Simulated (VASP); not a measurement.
# Rh (Im-3m) in VASP: further runs

Aim: see how the results for Rh move with the level of theory and the settings. Levels: PBE, LDA. Tasks: single point.

Program: VASP 6.6.1. These are calculated values, not measurements. Logs are shortened: lines on timing, memory, paths and dates and some standing lists are left out, and cuts for length are marked.

### Step 1. The cell of the first run

Symmetry: Im-3m, No. 229, cubic system. The conventional cell has a = 3.018 Å, b = 3.018 Å, c = 3.018 Å, α = 90.00°, β = 90.00°, γ = 90.00°. Within 3.4 Å of Rh (site symmetry m-3m) lie 14 Rh at 2.61 to 3.02 Å.

### Step 2. Single point, PBE (volume scaled by 0.95)

The input, INCAR:

```
ALGO = Normal ; EDIFF = 1E-6
ENCUT = 520 ; GGA = PE
ISIF = 2 ; ISMEAR = -1
LASPH = T ; LCHARG = F
LREAL = F ; LWAVE = F
NBANDS = 14 ; NELM = 100
PREC = Accurate ; SIGMA = 0.05
```

The input, KPOINTS:

```
k-points
0
Gamma
  16 16 16
```

The input, POSCAR:

```
Rh
1.0
   -1.5092017770      1.5092017770      1.5092017770
    1.5092017770     -1.5092017770      1.5092017770
    1.5092017770      1.5092017770     -1.5092017770
Rh
1
Direct
    0.0000000000      0.0000000000      0.0000000000
```

Potentials or basis: VASP PAW PBE potentials, release 64 (Rh_pv).

On the command line:

```sh
> cat potpaw_PBE.64/Rh_pv/POTCAR > POTCAR
> mpirun -np 1 vasp_std > vasp.out
```

OUTCAR:

```text
EDIFF = 1E-6
   ENCUT = 520
   GGA = PE
   ISIF = 2
   ISMEAR = -1
   LASPH = T
   LREAL = F
   NELM = 100
   PREC = Accurate

 ion  position               nearest neighbor table
   1  0.000  0.000  0.000-

  LATTYP: Found a body centered cubic cell.
 ALAT       =     3.0184035540

  Lattice vectors:

 A1 = (  -1.5092017770,   1.5092017770,   1.5092017770)
 A2 = (   1.5092017770,  -1.5092017770,   1.5092017770)
 A3 = (   1.5092017770,   1.5092017770,  -1.5092017770)

Analysis of symmetry for initial positions (statically):
=====================================================================
 Subroutine PRICEL returns:
 Original cell was already a primitive cell.

 Routine SETGRP: Setting up the symmetry group for a
 body centered cubic supercell.

 Subroutine GETGRP returns: Found 48 space group operations
 (whereof 48 operations were pure point group operations)
 out of a pool of 48 trial point group operations.

The static configuration has the point symmetry O_h .

Analysis of symmetry for dynamics (positions and initial velocities):
=====================================================================
 Subroutine PRICEL returns:
 Original cell was already a primitive cell.

 Routine SETGRP: Setting up the symmetry group for a
 body centered cubic supercell.

 Subroutine GETGRP returns: Found 48 space group operations
 (whereof 48 operations were pure point group operations)
 out of a pool of 48 trial point group operations.

The dynamic configuration has the point symmetry O_h .

 Subroutine INISYM returns: Found 48 space group operations
 (whereof 48 operations are pure point group operations),
 and found     1 'primitive' translations

----------------------------------------------------------------------------------------

                                     Primitive cell

  volume of cell :      13.7500

  direct lattice vectors                    reciprocal lattice vectors
    -1.509201777  1.509201777  1.509201777     0.000000000  0.331300962  0.331300962
     1.509201777 -1.509201777  1.509201777     0.331300962  0.000000000  0.331300962
     1.509201777  1.509201777 -1.509201777     0.331300962  0.331300962  0.000000000

  length of vectors
     2.614014157  2.614014157  2.614014157     0.468530313  0.468530313  0.468530313

  position of ions in fractional coordinates (direct lattice)
     0.000000000  0.000000000  0.000000000

  ion indices of the primitive-cell ions
   primitive index   ion index
                 1           1

----------------------------------------------------------------------------------------

 KPOINTS: k-points

Automatic generation of k-mesh.
 Grid dimensions read from file:
 generate k-points for:   16   16   16

 Generating k-lattice:

  Cartesian coordinates                     Fractional coordinates (reciprocal lattice)
     0.000000000  0.020706310  0.020706310     0.062500000  0.000000000  0.000000000
     0.020706310  0.000000000  0.020706310     0.000000000  0.062500000  0.000000000
     0.020706310  0.020706310  0.000000000     0.000000000  0.000000000  0.062500000

  Length of vectors
     0.029283145  0.029283145  0.029283145

  Shift w.r.t. Gamma in fractional coordinates (k-lattice)
     0.000000000  0.000000000  0.000000000

 Subroutine IBZKPT returns following result:
 ===========================================

 Found    145 irreducible k-points:

 Following reciprocal coordinates:
            Coordinates               Weight
  0.000000  0.000000  0.000000      1.000000
  0.062500  0.000000  0.000000     12.000000
  0.125000  0.000000  0.000000     12.000000
  0.187500  0.000000  0.000000     12.000000
  0.250000  0.000000  0.000000     12.000000
  0.312500  0.000000  0.000000     12.000000
[... 16 lines left out ...]
  0.187500  0.187500  0.000000     24.000000
  0.250000  0.187500  0.000000     48.000000
 [... further k-points ...]
   k-points           NKPTS =    145   k-points in BZ     NKDIM =    145   number of bands    NBANDS=     14
   number of dos      NEDOS =    301   number of ions     NIONS =      1
   total plane-waves  NPLWV =   8000
   dimension x,y,z NGX =    20 NGY =   20 NGZ =   20
   dimension x,y,z NGXF=    40 NGYF=   40 NGZF=   40
   ions per type =               1
   NGX,Y,Z   is equivalent  to a cutoff of  12.72, 12.72, 12.72 a.u.
   NGXF,Y,Z  is equivalent  to a cutoff of  25.44, 25.44, 25.44 a.u.
 SYSTEM =  unknown system
   PREC   = accura    normal or accurate (medium, high low for compatibility)
   ISTART =      0    job   : 0-new  1-cont  2-samecut
   ICHARG =      2    charge: 1-file 2-atom 10-const
   ISPIN  =      1    spin polarized calculation?
   LNONCOLLINEAR =      F non collinear calculations
   LSORBIT =      F    spin-orbit coupling
   LASPH  =      T    aspherical Exc in radial PAW
   ENCUT  =  520.0 eV  38.22 Ry    6.18 a.u.   4.86  4.86  4.86*2*pi/ulx,y,z
   NELM   =    100;   NELMIN=  2; NELMDL= -5     # of ELM steps
   EDIFF  = 0.1E-05   stopping-criterion for ELM
   LREAL  =      F    real-space projection
   EDIFFG = 0.1E-04   stopping-criterion for IOM
   NSW    =      0    number of steps for IOM
   IBRION =     -1    ionic relax: 0-MD 1-quasi-New 2-CG
   NFREE  =      0    steps in history (QN), initial steepest desc. (CG)
   ISIF   =      2    stress and relaxation
   ISYM   =      2    0-nonsym 1-usesym 2-fastsym
   POTIM  = 0.5000    time-step for ionic-motion
   TEBEG  =    0.0;   TEEND  =   0.0 temperature during run
   PSTRESS=    0.0 pullay stress
   NELECT =      15.0000    total number of electrons
   NUPDOWN=      -1.0000    fix difference up-down
   EMIN   =  10.00;   EMAX   =-10.00  energy-range for DOS
   EFERMI =   0.00;   METHOD = LEGACY
   ISMEAR =    -1;   SIGMA  =   0.05  broadening in eV -4-tet -1-fermi 0-gaus
   EFERMI_NEDOS =   21; number of points for ismear=-14 and -15
   IALGO  =     38    algorithm
   IMIX   =      4    mixing-type and parameters
     AMIX     =   0.40;   BMIX     =  1.00
     AMIX_MAG =   1.60;   BMIX_MAG =  1.00
  volume/ion in A,a.u.               =      13.75        92.79
  Fermi-wavevector in a.u.,A,eV,Ry     =   1.685277  3.184712 38.642701  2.840158
  Thomas-Fermi vector in A             =   2.768149
   LORBIT       =      0    0 simple, 1 ext, 2 COOP (PROOUT), +10 PAW based schemes
   GGA     = PE    functional components
   LHFCALC =     F    Hartree Fock is set to
   AEXX    =    0.0000 exact exchange contribution
   IVDW    =     0    specifies the selected vdW correction
   LEPSILON=     F    determine dielectric tensor
   LRPA    =     F    only Hartree local field effects (RPA)
 non-spin polarized calculation
  energy-cutoff  :      520.00
  volume of cell :       13.75
 maximum number of plane-waves:       380
   NGX =  9   NGY =  9   NGZ =  9

 number of electron      14.9999993 magnetization

 Free energy of the ion-electron system (eV)
  ---------------------------------------------------
  ext. energy  EPLUGINS =         0.00000000
  ---------------------------------------------------
  free energy    TOTEN  =        -6.88344546 eV

  energy without entropy =       -6.86136890  energy(sigma->0) =       -6.87240718

 E-fermi :  11.7120     XC(G=0): -14.0120

 val. band max:       11.7114057986   @ k =   0.2500   0.2500   0.0625
 cond. band min:      11.7209546945   @ k =   0.3750   0.1250   0.0625
 fundamental gap:      0.0095488959
 Fermi energy:        11.7120108701

 k-point     1 :       0.0000    0.0000    0.0000
  band No.  band energies     occupation
      1     -34.3172      2.00000
      2     -34.3172      2.00000
      3     -34.3172      2.00000
      4       3.9524      2.00000
      5       8.7554      2.00000
      6       8.7554      2.00000
      7       8.7554      2.00000
      8      11.2571      1.99978
      9      11.2571      1.99978
     10      30.2384      0.00000
     11      30.2384      0.00000
     12      30.2384      0.00000
     13      32.7424      0.00000
     14      40.4860      0.00000

 k-point     2 :       0.0625    0.0000    0.0000
  band No.  band energies     occupation
      1     -34.3468      2.00000
      2     -34.3270      2.00000
      3     -34.3173      2.00000
      4       4.1191      2.00000
      5       8.6869      2.00000
      6       8.7541      2.00000
      7       8.8895      2.00000
      8      11.1706      1.99996
      9      11.2618      1.99975
     10      30.3079      0.00000
     11      30.3256      0.00000
     12      30.4797      0.00000
     13      32.7422      0.00000
     14      39.1632      0.00000

 k-point     3 :       0.1250    0.0000    0.0000
  band No.  band energies     occupation
      1     -34.4305      2.00000
      2     -34.3546      2.00000
      3     -34.3173      2.00000
      4       4.5916      2.00000
      5       8.4968      2.00000
      6       8.7422      2.00000
      7       9.2829      2.00000
      8      10.9796      2.00000
      9      11.2786      1.99966
     10      30.3673      0.00000
     11      30.3803      0.00000
     12      31.1784      0.00000
     13      32.7420      0.00000
     14      37.5446      0.00000

 k-point     4 :       0.1875    0.0000    0.0000
  band No.  band energies     occupation
      1     -34.5544      2.00000
      2     -34.3957      2.00000
      3     -34.3173      2.00000
      4       5.2615      2.00000
      5       8.2249      2.00000
      6       8.7463      2.00000
      7       9.9080      2.00000
      8      10.8352      2.00000
      9      11.3142      1.99930
     10      29.7850      0.00000
     11      30.0785      0.00000
     12      32.2621      0.00000
     13      32.7416      0.00000
     14      36.8828      0.00000

 k-point     5 :       0.2500    0.0000    0.0000
  band No.  band energies     occupation
      1     -34.6984      2.00000
      2     -34.4439      2.00000
      3     -34.3174      2.00000
      4       5.8611      2.00000
      5       7.9215      2.00000
      6       8.9873      2.00000
      7      10.7135      2.00000
      8      10.8367      2.00000
      9      11.3729      1.99774
     10      28.2414      0.00000
     11      29.2248      0.00000
[... 276 lines left out ...]
 k-point    22 :       0.4375    0.1250    0.0000
  band No.  band energies     occupation
      1     -35.0281      2.00000
      2     -34.6027      2.00000
      3     -34.3579      2.00000
      4       6.1446      2.00000
      5       7.3337      2.00000
      6      10.4976      2.00000
      7      11.1335      1.99998
      8      12.2515      0.00004
      9      15.6522      0.00000
     10      21.1634      0.00000
     11      26.2486      0.00000
     12      29.2949      0.00000
     13      32.7442      0.00000
     14      37.2104      0.00000

 k-point    23 :       0.1875    0.1875    0.0000
  band No.  band energies     occupation
      1     -34.8267      2.00000
      2     -34.4984      2.00000
      3     -34.3704      2.00000
      4       6.6834      2.00000
      5       7.9178      2.00000
      6       8.3531      2.00000
      7      10.6674      2.00000
      8      11.6300      1.67534
      9      12.7241      0.00000
     10      27.0676      0.00000
     11      27.5721      0.00000
     12      31.8494      0.00000
     13      32.7501      0.00000
     14      33.5032      0.00000

 k-point    24 :       0.2500    0.1875    0.0000
  band No.  band energies     occupation
      1     -34.9027      2.00000
      2     -34.5613      2.00000
      3     -34.3801      2.00000
      4       6.7506      2.00000
      5       7.7057      2.00000
      6       8.8237      2.00000
      7      10.8148      2.00000
      8      11.7463      0.67000
      9      14.1226      0.00000
     10      25.0577      0.00000
     11      26.5109      0.00000
     12      30.6294      0.00000
     13      32.7457      0.00000
     14      34.3408      0.00000

 [... further k-points ...]

------------------------ aborting loop because EDIFF is reached ----------------------------------------

  FORCE on cell =-STRESS in cart. coord.  units (eV):
  Direction    XX          YY          ZZ          XY          YZ          ZX
  --------------------------------------------------------------------------------------
  -------------------------------------------------------------------------------------
  Total        1.1772509      1.1772509      1.1772509      0.0000000      0.0000000     -0.0000000
  in kB      137.1758604    137.1758604    137.1758604      0.0000000      0.0000000     -0.0000000
  external PRESSURE =     137.1758604 kB  Pullay stress =       0.0000000 kB

 VOLUME and BASIS-vectors are now :
 -----------------------------------------------------------------------------
  energy-cutoff  :      520.00
  volume of cell :       13.75
      direct lattice vectors                 reciprocal lattice vectors
    -1.509201777  1.509201777  1.509201777     0.000000000  0.331300962  0.331300962
     1.509201777 -1.509201777  1.509201777     0.331300962  0.000000000  0.331300962
     1.509201777  1.509201777 -1.509201777     0.331300962  0.331300962  0.000000000

 POSITION                                       TOTAL-FORCE (eV/Angst)
 -----------------------------------------------------------------------------------
      0.00000      0.00000      0.00000         0.000000     -0.000000      0.000000
 -----------------------------------------------------------------------------------
    total drift:                                0.000000     -0.000000      0.000000

  FREE ENERGIE OF THE ION-ELECTRON SYSTEM (eV)
  ---------------------------------------------------
  free  energy   TOTEN  =        -6.8834454594 eV

  energy  without entropy=       -6.8613689031  energy(sigma->0) =       -6.87240718
```

It took 41 s on 1 thread of AMD EPYC 7R13, shared host; peak memory 0.11 GiB.

Results:

```yaml
Free_energy: -6.8834 eV
Pressure: 13.7 GPa
```

### Step 3. Single point, PBE (volume scaled by 0.975)

The input, INCAR:

```
PREC     = Accurate       # precision mode
ENCUT    = 520            # plane-wave cutoff, eV
EDIFF    = 1E-6           # SCF threshold, eV
ISMEAR   = -1             # smearing method
SIGMA    = 0.05           # smearing width, eV
LREAL    = F              # projectors in reciprocal space
LASPH    = T              # aspherical terms in the spheres
NELM     = 60             # most SCF steps
ALGO     = Normal         # electronic algorithm
ISIF     = 2              # what is computed and relaxed
LWAVE    = F              # write WAVECAR
LCHARG   = T              # write CHGCAR
GGA      = PE             # functional
LELF     = T              # ELF
LVHAR    = T            
NBANDS   = 14             # bands
```

The input, KPOINTS:

```
Automatic mesh
0
Gamma
  16 16 16
```

The input, POSCAR:

```
Rh
1.0
   -1.5223259294      1.5223259294      1.5223259294
    1.5223259294     -1.5223259294      1.5223259294
    1.5223259294      1.5223259294     -1.5223259294
Rh
1
Direct
    0.0000000000      0.0000000000      0.0000000000
```

Potentials or basis: VASP PAW PBE potentials, release 64 (Rh_pv).

On the command line:

```sh
> cat potpaw_PBE.64/Rh_pv/POTCAR > POTCAR
> mpirun -np 1 vasp_std > vasp.out
```

It took 38 s on 1 thread of AMD EPYC 7R13, shared host; peak memory 0.11 GiB.

It converged, with:

```
Free energy : -6.9061 eV
Pressure    : 6.4 GPa
```

Levels at points of the mesh, in eV from the Fermi level:
```csv
k point,band 4,band 5,band 6,band 7,band 8,band 9,band 10,band 11
"(0.00, 0.00, 0.00)",-7.58,-2.84,-2.84,-2.84,-0.43,-0.43,18.49,18.49
"(0.50, 0.00, 0.00)",-5.73,-4.34,-0.49,-0.09,1.36,1.60,9.29,14.62
"(0.50, 0.50, 0.50)",-5.73,-5.73,1.10,1.10,1.10,9.47,9.47,9.47
```

### Step 4. Single point, PBE (volume scaled by 1.025)

The input, INCAR:

```
PREC = Accurate
ENCUT = 520
EDIFF = 1E-7
ISMEAR = -1
SIGMA = 0.05
LREAL = F
LASPH = T
NELM = 60
ALGO = Normal
ISIF = 2
LWAVE = F
LCHARG = F
GGA = PE
NBANDS = 14
```

The input, KPOINTS:

```
regular mesh
0
Gamma
  16 16 16
```

The input, POSCAR:

```
Rh
1.0
   -1.5479160187      1.5479160187      1.5479160187
    1.5479160187     -1.5479160187      1.5479160187
    1.5479160187      1.5479160187     -1.5479160187
Rh
1
Direct
    0.0000000000      0.0000000000      0.0000000000
```

On the command line:

```sh
> cat potpaw_PBE.64/Rh_pv/POTCAR > POTCAR
> mpirun -np 1 vasp_std > vasp.out
```

Wall time 45 s (1 thread of AMD EPYC 7R13, shared host); peak memory 0.11 GiB.

Results (log left out):

| Item | Value |
| --- | --- |
| Free energy | -6.9074 eV |
| Pressure | -5.4 GPa |

Levels at points of the mesh, in eV from the Fermi level:
| k point | band 5 | band 6 | band 7 | band 8 | band 9 | band 10 |
| --- | --- | --- | --- | --- | --- | --- |
| (0.00, 0.00, 0.00) | -2.63 | -2.63 | -2.63 | -0.39 | -0.39 | 18.40 |
| (0.50, 0.00, 0.00) | -4.02 | -0.46 | -0.09 | 1.38 | 1.47 | 8.76 |
| (0.50, 0.50, 0.50) | -5.29 | 1.01 | 1.01 | 1.01 | 9.22 | 9.22 |

(Continued in part 2 of 3.)
